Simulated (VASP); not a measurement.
Here is a VASP 6.6.1 calculation.

INCAR

```
SYSTEM = Ga2PN
PREC = Accurate
ENCUT = 600
EDIFF = 1E-6
ISMEAR = -1
SIGMA = 0.02
LREAL = .FALSE.
LASPH = .TRUE.
NELM = 120
ALGO = Normal
ISIF = 2
LWAVE = .FALSE.
LCHARG = .TRUE.
GGA = PE
LELF = .TRUE.
LVHAR = .TRUE.
NBANDS = 46
GGA_COMPAT = .FALSE.
```

File KPOINTS:

```
regular mesh
0
G
  8 4 6
  0 0 0
```

The input POSCAR:

```
Ga2PN
1.0
    3.5158545192      0.0000000000      0.0000000000
    0.0000000000      7.1275412240      0.0000000000
    0.0000000000      0.0000000000      4.8880852670
N Ga P
2 4 2
Direct
    0.0000000000      0.3981677748     -0.0044085914
    0.5000000000      0.6018322252      0.4955914086
    0.5000000000      0.4024599633      0.2134539244
    0.0000000000      0.5975400367      0.7134539244
    0.5000000000      0.8398300964      0.2937425651
    0.0000000000      0.1601699036      0.7937425651
    0.0000000000      0.8628092699     -0.0027878981
    0.5000000000      0.1371907301      0.4972121019
```

Potentials or basis: VASP PAW PBE potentials, release 64 (N, Ga_d, P).

Command:

```bash
$ cat potpaw_PBE.64/N/POTCAR potpaw_PBE.64/Ga_d/POTCAR potpaw_PBE.64/P/POTCAR > POTCAR
$ mpirun -np 1 vasp_std > vasp.out
```

Problem. Predict the largest force.

Solution. 0.093 eV/Å.

Problem. Estimate the band gap on the k mesh.

Solution. 0.04 eV, indirect (least direct gap 0.14 eV).

Stress tensor (GPa, compression positive):
```
3.50 0.00 0.00
0.00 3.88 0.00
0.00 0.00 3.76
```

A k mesh can miss the band edges.

The PBE single point behind this (8 atoms in its input) took 8.2 min of wall time on one MPI rank of Intel Xeon 6975P-C. The host was shared with other jobs.
